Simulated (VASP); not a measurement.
Set up this calculation in VASP 6.6.1, as the native input.

- Task: single point
- Functional: PBEsol
- Potentials or basis: VASP PAW PBE potentials, release 64 (Pb_d, O)
- Cutoff: 520 eV
- k mesh: 6 × 6 × 1
- Occupations: methfessel-paxton, width 0.2 eV
- Spin: no spin polarisation
- Dipole correction: yes
- Further INCAR settings: ALGO = Normal; EDIFF = 1e-06; NBANDS = 20; NELMDL = -8

The structure of PbO2 lies in POSCAR:

```
PbO2
1.0
    3.2266568574      0.0000000000      0.0000000000
   -1.6133284287      2.7943668078      0.0000000000
    0.0000000000      0.0000000000     29.1605373616
Pb O
1 2
Direct
    0.3333333333      0.6666666667      0.3086362877
    0.6666666667      0.3333333333      0.3521443905
    0.6666666667      0.3333333333      0.2651281850
```

These files were run (other wordings do the same):

INCAR

```
SYSTEM = PbO2
PREC     = Accurate       ! precision mode
ENCUT    = 520            ! plane-wave cutoff, eV
EDIFF    = 1E-6           ! SCF threshold, eV
ISMEAR   = 1              ! smearing method
SIGMA    = 0.2            ! smearing width, eV
LREAL    = .FALSE.        ! projectors in reciprocal space
LASPH    = .TRUE.         ! aspherical terms in the spheres
NELM     = 120            ! most SCF steps
ALGO     = Normal         ! electronic algorithm
ISIF     = 2              ! what is computed and relaxed
LWAVE    = .FALSE.        ! write WAVECAR
LCHARG   = .TRUE.         ! write CHGCAR
LDIPOL   = .TRUE.       
IDIPOL   = 3            
DIPOL    = 0.5 0.5 0.309
GGA      = PS             ! functional
LELF     = .TRUE.         ! ELF
LVHAR    = .TRUE.       
LVACPOTAV= .TRUE.       
NBANDS   = 20             ! bands
GGA_COMPAT= .FALSE.      
NELMDL   = -8
```

KPOINTS

```
regular mesh
0
G
  6 6 1
  0 0 0
```

Potentials or basis: VASP PAW PBE potentials, release 64 (Pb_d, O).

Run with:

```console
$ cat potpaw_PBE.64/Pb_d/POTCAR potpaw_PBE.64/O/POTCAR > POTCAR
$ mpirun -np 1 vasp_std > vasp.out
```

It gave:

```
Largest force                   : 0.113 eV/Å
Work function of the upper face : 8.29 eV
Work function of the lower face : 8.29 eV
```

Caveat: the k points lie up to 0.37 Å⁻¹ apart; the PAW data sets were made with another functional, which shifts forces and pressure a little.

Run time: 31 s on 1 thread of Intel(R) Xeon(R) 6975P-C (Granite Rapids), on a shared host, peak memory 0.35 GiB.
